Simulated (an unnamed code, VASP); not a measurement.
**CsPbI2Br in VASP and in the unnamed code**

File POSCAR:

```
CsPbI2Br
1.0
    6.3651184076      0.0000000000      0.0000000000
    0.0000000000      6.3651184076      0.0000000000
    0.0000000000      0.0000000000      5.9242421979
Cs Pb I Br
1 1 2 1
Direct
    0.5000000000      0.5000000000      0.5000000000
    0.0000000000      0.0000000000      0.0000000000
    0.0000000000      0.5000000000      0.0000000000
    0.5000000000      0.0000000000      0.0000000000
    0.0000000000      0.0000000000      0.5000000000
```

File INCAR.step1:

```
PREC = Accurate
ENCUT = 520
ISMEAR = 0
SIGMA = 0.01
LREAL = False
LASPH = True
NELM = 60
NBANDS = 30
GGA = PE
ALGO = Normal
EDIFF = 1E-4
LWAVE = True
LCHARG = False
```

Contents of INCAR.step2:

```
PREC = Accurate
ENCUT = 520
EDIFF = 1E-7
ISMEAR = 0
SIGMA = 0.01
LREAL = False
LASPH = True
NELM = 60
ALGO = Normal
ISIF = 2
LWAVE = False
LCHARG = False
METAGGA = R2SCAN
LMIXTAU = True
NBANDS = 30
ISTART = 1
```

File KPOINTS:

```
Automatic mesh
0
Gamma
  4 4 4
```

Input for the unnamed code:

```yaml
crystal:
  lattice:
    - [6.3651184076, 0.0, 0.0]
    - [0.0, 6.3651184076, 0.0]
    - [0.0, 0.0, 5.9242421979]
  atoms:
    - { symbol: Cs, position: [0.5, 0.5, 0.5] }
    - { symbol: Pb, position: [0.0, 0.0, 0.0] }
    - { symbol: I, position: [0.0, 0.5, 0.0] }
    - { symbol: I, position: [0.5, 0.0, 0.0] }
    - { symbol: Br, position: [0.0, 0.0, 0.5] }
kpoints:
  mp_grid: { grid: [4, 4, 4] }
  band_path:
    path:
      - [0.0, 0.0, 0.0]
      - [0.0, 0.5, 0.0]
      - [0.5, 0.5, 0.0]
      - [0.0, 0.0, 0.5]
      - [0.0, 0.5, 0.5]
      - [0.5, 0.5, 0.5]
    npoints: 1
hamiltonian:
  xc: r2scan
scf:
  occupations: { method: fixed }
  n_extra_bands: 5
output:
  forces: true
  stress: true
  eigenvalues: true
```

Alike in both runs: task single point; functional r2SCAN; k mesh 4 × 4 × 4; no spin polarisation.

|  | VASP | unnamed code |
| --- | --- | --- |
| version | VASP 6.6.1 | unnamed code |
| potentials or method | VASP PAW PBE potentials, release 64 (Cs_sv, Pb_d, I, Br) | plane waves, PAW |
| plane-wave cutoff (eV) | 520 | 500 |
| occupations | gaussian, width 0.01 eV | fixed |
| valence electrons in the cell | 44 | 64 |

|  | VASP | unnamed code | unnamed code less VASP |
| --- | --- | --- | --- |
| gap on the k mesh at the Fermi level (eV) | 1.75 | 1.75 | -0.006 |
| pressure (GPa) | 0.0 | 0.0 | 0.00 |

VASP's potentials were made for PBE, not for r2SCAN. VASP's potentials hold 44 valence electrons a cell and the unnamed code's 64, so a difference there can come from the potentials and not from the codes.

Neither program's run includes spin-orbit coupling.

Time and hardware:

- unnamed code: 16 s of wall time on 2 threads of an Arm Neoverse V1, started by `dft run input.yaml --threads 2 --pin off --max-ram 3686MiB --backend cpu --events-out ev --progress --plain --runs-dir out`.

Each time is that of a single run on a shared host, so it is rough. A time includes anything else that the run computed. The unnamed code was a development build. These times show the scale of the cost.
